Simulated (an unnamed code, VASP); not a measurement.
# TePt: VASP beside the unnamed code

File POSCAR:

```
TePt
1.0
    3.9465598192      0.0000000000      0.0000000000
   -1.9732799096      3.4178210610      0.0000000000
    0.0000000000      0.0000000000      5.0103200000
Te Pt
2 2
Direct
    0.3333333333      0.6666666667      0.2500000000
    0.6666666667      0.3333333333      0.7500000000
    0.0000000000      0.0000000000      0.0000000000
    0.0000000000      0.0000000000      0.5000000000
```

INCAR.step1

```
PREC     = Accurate       # precision mode
ENCUT    = 550            # plane-wave cutoff, eV
ISMEAR   = 0              # smearing method
SIGMA    = 0.15           # smearing width, eV
LREAL    = False          # projectors in reciprocal space
LASPH    = True           # aspherical terms in the spheres
NELM     = 120            # most SCF steps
NBANDS   = 24             # bands
GGA      = PE             # functional
ALGO     = Normal         # electronic algorithm
EDIFF    = 1E-5           # SCF threshold, eV
LWAVE    = True           # write WAVECAR
LCHARG   = False          # write CHGCAR
GGA_COMPAT= False
```

File INCAR.step2:

```
PREC     = Accurate       # precision mode
ENCUT    = 550            # plane-wave cutoff, eV
EDIFF    = 1E-6           # SCF threshold, eV
ISMEAR   = 0              # smearing method
SIGMA    = 0.15           # smearing width, eV
LREAL    = False          # projectors in reciprocal space
LASPH    = True           # aspherical terms in the spheres
NELM     = 120            # most SCF steps
ALGO     = Normal         # electronic algorithm
ISIF     = 2              # what is computed and relaxed
LWAVE    = False          # write WAVECAR
LCHARG   = True           # write CHGCAR
METAGGA  = R2SCAN         # meta-GGA
LMIXTAU  = True         
LELF     = True           # ELF
LVHAR    = True         
NBANDS   = 24             # bands
ISTART   = 1            
GGA_COMPAT= False
```

The input KPOINTS:

```
regular mesh
0
Gamma
  12 12 10
```

Input for the unnamed code:

```yaml
crystal:
  lattice:
    - [3.9465598192, 0.0, 0.0]
    - [-1.9732799096, 3.417821061, 0.0]
    - [0.0, 0.0, 5.01032]
  atoms:
    - { symbol: Te, position: [0.3333333333, 0.6666666667, 0.25] }
    - { symbol: Te, position: [0.6666666667, 0.3333333333, 0.75] }
    - { symbol: Pt, position: [0.0, 0.0, 0.0] }
    - { symbol: Pt, position: [0.0, 0.0, 0.5] }
basis:
  ecutwfc: 500
kpoints:
  mp_grid: { grid: [12, 12, 10] }
hamiltonian:
  xc: r2scan
scf:
  occupations: { method: gaussian, width: 0.15 }
output:
  forces: true
  stress: true
  eigenvalues: true
```

Change from the starting cell: strain -0.040 along x and y, -0.080 along z, atoms carried along.

Alike in both runs: task single point; functional r2SCAN; k mesh 12 × 12 × 10; occupations gaussian, width 0.15 eV; no spin polarisation.

|  | VASP | unnamed code |
| --- | --- | --- |
| version | VASP 6.6.1 | unnamed code |
| potentials or method | VASP PAW PBE potentials, release 64 (Te, Pt) | scalar-relativistic, plane waves, PAW |
| plane-wave cutoff (eV) | 550 | 500 |
| valence electrons in the cell | 32 | 68 |

|  | VASP | unnamed code | unnamed code less VASP |
| --- | --- | --- | --- |
| gap on the k mesh at the Fermi level (eV) | none | none | - |
| pressure (GPa) | 65.6 | 65.1 | -0.53 |
| traceless stress, the component that is largest in VASP (GPa) | 10.95 | 10.57 | -0.382 |

VASP's potentials were made for PBE, not for r2SCAN. A gap of «none» marks a metal or a gap that the smearing closes. Both programs put the cell under a high pressure, so it lies far from rest at this level. VASP's potentials hold 32 valence electrons a cell and the unnamed code's 68, so a difference there can come from the potentials and not from the codes.

Spin-orbit coupling is off throughout. Noted on VASP's run: the cell as given lies far from equilibrium.

Run times:

|  | VASP | unnamed code |
| --- | --- | --- |
| wall time | not given | 35 s |
| run on | 1 core | 1 thread |
| processor | virtual AMD Turin | Arm Neoverse V2 |
| launch command | `mpirun -np 1 vasp_std > vasp.out` | `dft run input.yaml --threads 1 --pin off --max-ram 2560MiB --backend cpu --events-out ev --progress --plain --runs-dir out` |

Each run was timed once on a shared host, so it is rough. A time includes anything else that the run computed. The unnamed code was a development build.
